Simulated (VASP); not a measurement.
# HC18O in VASP: a series of runs, part 2 of 2

VASP 6.6.1.

## (4) Single point, PBE, collinear spin, ferromagnetic start

File INCAR:

```
PREC     = Accurate       # precision mode
ENCUT    = 520            # plane-wave cutoff, eV
EDIFF    = 1E-6           # SCF threshold, eV
ISMEAR   = 0              # smearing method
SIGMA    = 0.02           # smearing width, eV
LREAL    = Auto         
LASPH    = T              # aspherical terms in the spheres
NELM     = 150            # most SCF steps
ALGO     = Normal         # electronic algorithm
ISIF     = 2              # what is computed and relaxed
LWAVE    = F              # write WAVECAR
LCHARG   = F              # write CHGCAR
ISPIN    = 2              # spin polarisation
MAGMOM   = 0 0 0 0 0 0 0 0 0 0 0 0 0 0 0 0 0 0 1 0 # initial moments
LORBIT   = 11             # projections on sites
GGA      = PE             # functional
NBANDS   = 60             # bands
```

File KPOINTS:

```
Automatic mesh
0
Gamma
  2 2 1
```

File POSCAR:

```
HC18O
1.0
    7.3980000000      0.0000000000      0.0000000000
   -3.6990000000      6.4068560000      0.0000000000
    0.0000000000      0.0000000000     11.0000000000
C O H
18 1 1
Direct
   -0.0160173082     -0.0075585168      0.0862837948
    0.2068401498      0.1028717783      0.0848422677
   -0.0160106429      0.3248386705      0.0862733581
    0.2068515370      0.4372746557      0.0848208116
   -0.0184936708      0.6574026418      0.0920869819
    0.2060075988      0.7696504974      0.1301372402
    0.3185759999     -0.0056138183      0.0927211240
    0.5388576651      0.1028469256      0.0844736238
    0.3176790490      0.3254889322      0.0798592320
    0.5398412626      0.4365637753      0.0790038138
    0.3185867336      0.6574934465      0.0926925830
    0.5388574344      0.7692943929      0.0844574480
    0.6515481901     -0.0075838510      0.0860222437
    0.8732297301      0.1032644569      0.0855953215
    0.6508140282      0.3255861532      0.0794845686
    0.8735840454      0.4374933925      0.0843978790
    0.6508146131      0.6585202541      0.0794791431
    0.8735805963      0.7693853072      0.0844002613
    0.1923871925      0.7627210741      0.2664175946
    0.3350222961      0.8359840320      0.2974600092
```

Command:

```bash
> cat potpaw_PBE.64/C/POTCAR potpaw_PBE.64/O/POTCAR potpaw_PBE.64/H/POTCAR > POTCAR
> mpirun -np 1 vasp_std > vasp.out
```

Wall time 9.8 min (1 thread of Intel Xeon Platinum 8259CL at 2.50GHz (Skylake/Cascade Lake), shared host); peak memory 0.81 GiB.

Results (log left out):

* Free energy: -174.4319 eV
* Largest force: 0.088 eV/Å
* Net moment: 0.00 μB per cell
* Valence electrons inside the program's atomic spheres: C 2.65, 2.64, 2.63, 2.51, 2.66 (each value once); O 5.10; H 0.74

Forces in eV/Å, atoms in the order of the input:
```
C   -0.008 -0.006  0.001
C    0.000 -0.003  0.003
C   -0.002  0.001  0.004
C   -0.004  0.000  0.003
C    0.041  0.021  0.015
C   -0.009 -0.004 -0.087
C   -0.008 -0.022 -0.012
C    0.002 -0.006  0.003
C    0.002 -0.002 -0.003
C   -0.002 -0.003  0.007
C   -0.025  0.004 -0.014
C    0.001  0.012 -0.003
C    0.009 -0.001  0.000
C   -0.001 -0.005  0.002
C   -0.001  0.001 -0.009
C    0.009 -0.009  0.005
C    0.002  0.000 -0.010
C   -0.008  0.020  0.000
O   -0.044 -0.022  0.051
H    0.045  0.025  0.044
```

Levels at points of the mesh, in eV from the Fermi level:
Spin up:
```
           k point  band 38  band 39  band 40  band 41  band 42  band 43
(0.00, 0.00, 0.00)    -1.87     0.26     0.40     0.44     2.02     3.50
(0.50, 0.00, 0.00)    -2.05    -1.82    -0.18     2.15     2.74     2.83
(0.00, 0.50, 0.00)    -2.14    -1.75    -0.17     2.17     2.75     2.84
(0.50, 0.50, 0.00)    -2.15    -1.75    -0.17     2.17     2.75     2.84
```
Spin down:
```tsv
k point	band 36	band 37	band 38	band 39	band 40	band 41	band 42	band 43	band 44	band 45
(0.00, 0.00, 0.00)	-2.65	-2.17	-1.87	0.26	0.40	0.44	2.02	3.50	4.73	5.06
(0.50, 0.00, 0.00)	-2.28	-2.27	-2.05	-1.82	-0.18	2.15	2.74	2.83	2.99	4.14
(0.00, 0.50, 0.00)	-2.33	-2.24	-2.14	-1.75	-0.17	2.17	2.75	2.84	2.95	4.21
(0.50, 0.50, 0.00)	-2.33	-2.24	-2.15	-1.75	-0.17	2.17	2.75	2.84	2.95	4.21
```

Caveat: the k points lie up to 0.49 Å⁻¹ apart; there is no dipole correction, which matters where the two faces differ.

## (5) Relaxation of the atoms, PBE, collinear spin, ferromagnetic start

File INCAR:

```
SYSTEM = HC18O
PREC = Accurate
ENCUT = 520
EDIFF = 1E-6
ISMEAR = 0
SIGMA = 0.02
LREAL = Auto
LASPH = .TRUE.
NELM = 150
ALGO = Normal
ISIF = 2
LWAVE = .FALSE.
LCHARG = .FALSE.
ISPIN = 2
MAGMOM = 0 0 0 0 0 0 0 0 0 0 0 0 0 0 0 0 0 0 1 0
LORBIT = 11
GGA = PE
IBRION = 2
NSW = 80
EDIFFG = -0.03
```

File KPOINTS:

```
Automatic mesh
0
G
  2 2 1
  0 0 0
```

File POSCAR:

```
HC18O
1.0
    7.3980000000      0.0000000000      0.0000000000
   -3.6990000000      6.4068560000      0.0000000000
    0.0000000000      0.0000000000     11.0000000000
C O H
18 1 1
Direct
    0.0000000000      0.0000000000      0.0909091000
    0.2222222000      0.1111111000      0.0909091000
    0.0000000000      0.3333333000      0.0909091000
    0.2222222000      0.4444444000      0.0909091000
    0.0000000000      0.6666667000      0.0909091000
    0.2222222000      0.7777778000      0.0909091000
    0.3333333000      0.0000000000      0.0909091000
    0.5555556000      0.1111111000      0.0909091000
    0.3333333000      0.3333333000      0.0909091000
    0.5555556000      0.4444444000      0.0909091000
    0.3333333000      0.6666667000      0.0909091000
    0.5555556000      0.7777778000      0.0909091000
    0.6666667000      0.0000000000      0.0909091000
    0.8888889000      0.1111111000      0.0909091000
    0.6666667000      0.3333333000      0.0909091000
    0.8888889000      0.4444444000      0.0909091000
    0.6666667000      0.6666667000      0.0909091000
    0.8888889000      0.7777778000      0.0909091000
    0.0978671000      0.7160427000      0.2100000000
    0.1446893000      0.7398816000      0.2945455000
```

Command:

```bash
> cat potpaw_PBE.64/C/POTCAR potpaw_PBE.64/O/POTCAR potpaw_PBE.64/H/POTCAR > POTCAR
> mpirun -np 4 vasp_std > vasp.out
```

Wall time 54 min (4 MPI ranks of Intel Xeon 6975P-C (Granite Rapids), shared host); peak memory 0.33 GiB.

Results (log left out):

```yaml
Free_energy: -174.4318 eV
Energy_gained_by_relaxing: 190.4 meV/atom
Ionic_steps: 70
Largest_force_after_relaxing: 0.021 eV/Å
Net_moment: 0.00 μB per cell
Valence_electrons_inside_the_program's_atomic_spheres: C 2.65, 2.64, 2.63, 2.51 (each value once); O 5.10; H 0.74
```

Forces on the atoms (eV/Å):
```
C    0.007 -0.003 -0.001
C   -0.008  0.000 -0.020
C    0.002  0.002  0.004
C   -0.001 -0.004 -0.013
C   -0.015 -0.006  0.011
C    0.000  0.002  0.018
C    0.004 -0.005 -0.004
C   -0.002  0.009 -0.019
C   -0.005  0.001  0.006
C    0.006  0.004  0.003
C   -0.002  0.003  0.008
C    0.004 -0.006 -0.012
C   -0.005 -0.005  0.003
C    0.008  0.008  0.004
C    0.004 -0.001  0.008
C   -0.003 -0.001  0.001
C    0.002  0.000  0.011
C    0.000  0.002 -0.006
O   -0.014  0.000  0.006
H    0.017  0.002 -0.009
```

The path:
| step | energy change (eV) | largest force (eV/Å) | pressure (GPa) |
| --- | --- | --- | --- |
| 1 | 0.0000 | 6.5604 | 2.89 |
| 3 | -0.6553 | 6.2675 | 2.82 |
| 5 | -1.2220 | 3.5247 | 1.92 |
| 7 | -2.2970 | 2.2345 | 0.70 |
| 9 | -2.7007 | 1.3820 | 0.21 |
| 11 | -2.8304 | 0.8690 | -0.01 |
| 13 | -2.9166 | 0.8516 | 0.03 |
| 15 | -3.0214 | 0.6305 | 0.03 |
| 17 | -3.0762 | 0.8676 | -0.06 |
| 19 | -3.1310 | 0.5690 | -0.07 |
| 21 | -3.1517 | 0.4811 | -0.08 |
| 23 | -3.1738 | 0.4322 | -0.17 |
| 25 | -3.1926 | 0.6258 | -0.19 |
| 27 | -3.2121 | 0.6502 | -0.25 |
| 29 | -3.2534 | 0.6765 | -0.34 |
| 31 | -3.2693 | 1.2690 | -0.43 |
| 33 | -3.3032 | 1.1276 | -0.50 |
| 35 | -3.3301 | 1.1509 | -0.84 |
| 37 | -3.3758 | 0.9888 | -0.73 |
| 39 | -3.3800 | 1.5811 | -0.82 |
| 41 | -3.4727 | 1.0447 | -0.80 |
| 43 | -3.5612 | 0.8805 | -0.69 |
| 45 | -3.6259 | 0.7671 | -0.56 |
| 47 | -3.7119 | 0.4400 | -0.35 |
| 49 | -3.7364 | 0.3582 | -0.29 |
| 51 | -3.7598 | 0.3012 | -0.23 |
| 53 | -3.7785 | 0.2390 | -0.18 |
| 55 | -3.7906 | 0.2603 | -0.13 |
| 57 | -3.7985 | 0.2286 | -0.09 |
| 59 | -3.8027 | 0.1560 | -0.05 |
| 61 | -3.8048 | 0.1317 | -0.01 |
| 63 | -3.8060 | 0.0802 | 0.01 |
| 65 | -3.8069 | 0.0753 | 0.05 |
| 67 | -3.8073 | 0.0789 | 0.05 |
| 69 | -3.8076 | 0.0354 | 0.05 |
| 70 | -3.8077 | 0.0215 | 0.05 |

Final structure:
```xyz
20
Lattice="7.3980 0.0000 0.0000 -3.6990 6.4069 0.0000 0.0000 0.0000 11.0000" Properties=species:S:1:pos:R:3 pbc="T T T"
C     3.6099    6.3573    0.9503
C     1.1514    0.6579    0.9365
C     6.0798    2.0799    0.9489
C    -0.0854    2.8005    0.9326
C     4.8326    4.2115    1.0088
C    -1.3209    4.9293    1.4269
C    -1.3199    6.3694    1.0219
C     3.6078    0.6576    0.9319
C     1.1481    2.0842    0.8785
C     2.3806    2.7959    0.8668
C    -0.0738    4.2117    1.0161
C     1.1426    4.9281    0.9274
C     1.1510    6.3573    0.9469
C     6.0797    0.6603    0.9422
C     3.6122    2.0849    0.8730
C     4.8467    2.8019    0.9262
C     2.3807    4.2183    0.8706
C     3.6188    4.9286    0.9263
O    -1.3998    4.8760    2.9325
H    -0.6452    5.3858    3.2857
```

Levels at points of the mesh, in eV from the Fermi level:
Spin up:
| k point | band 38 | band 39 | band 40 | band 41 | band 42 | band 43 |
| --- | --- | --- | --- | --- | --- | --- |
| (0.00, 0.00, 0.00) | -1.79 | 0.34 | 0.47 | 0.50 | 2.09 | 3.57 |
| (0.50, 0.00, 0.00) | -1.98 | -1.74 | -0.11 | 2.22 | 2.81 | 2.90 |
| (0.00, 0.50, 0.00) | -2.07 | -1.68 | -0.10 | 2.23 | 2.82 | 2.90 |
| (0.50, 0.50, 0.00) | -2.08 | -1.67 | -0.10 | 2.23 | 2.82 | 2.91 |
Spin down:
| k point | band 38 | band 39 | band 40 | band 41 | band 42 | band 43 |
| --- | --- | --- | --- | --- | --- | --- |
| (0.00, 0.00, 0.00) | -1.79 | 0.34 | 0.47 | 0.50 | 2.09 | 3.57 |
| (0.50, 0.00, 0.00) | -1.98 | -1.74 | -0.11 | 2.22 | 2.81 | 2.90 |
| (0.00, 0.50, 0.00) | -2.07 | -1.68 | -0.10 | 2.23 | 2.82 | 2.90 |
| (0.50, 0.50, 0.00) | -2.08 | -1.67 | -0.10 | 2.23 | 2.82 | 2.91 |

Caveat: the k points lie up to 0.49 Å⁻¹ apart; there is no dipole correction, which matters where the two faces differ.

## (6) Overview

| task | spin | cell | gap on the mesh (eV) | moment (μB) | largest force (eV/Å) |
| --- | --- | --- | --- | --- | --- |
| single point | collinear, zero start | as given, atomic positions A | none | 0.00 | 0.12 |
| single point | collinear, zero start | as given, atomic positions B | none | 0.00 | 0.09 |
| single point | collinear, ferromagnetic start | as given, atomic positions B | none | 0.00 | 0.09 |
| relaxation of the atoms | collinear, ferromagnetic start | atoms relaxed, atomic positions C | none | 0.00 | 0.02 |

Alike in all rows: level PBE; potentials or basis VASP PAW PBE potentials, release 64 (C, O, H); k mesh 2 × 2 × 1; cutoff (eV) 520; smearing gaussian 0.02 eV.

Caveats: all runs use coarse meshes; there is no dipole correction, which matters where the two faces differ; no moment was typed at the start, so none could form (at least some runs).

Total energies depend on the potentials used, so only differences within one code and one set of settings carry meaning.
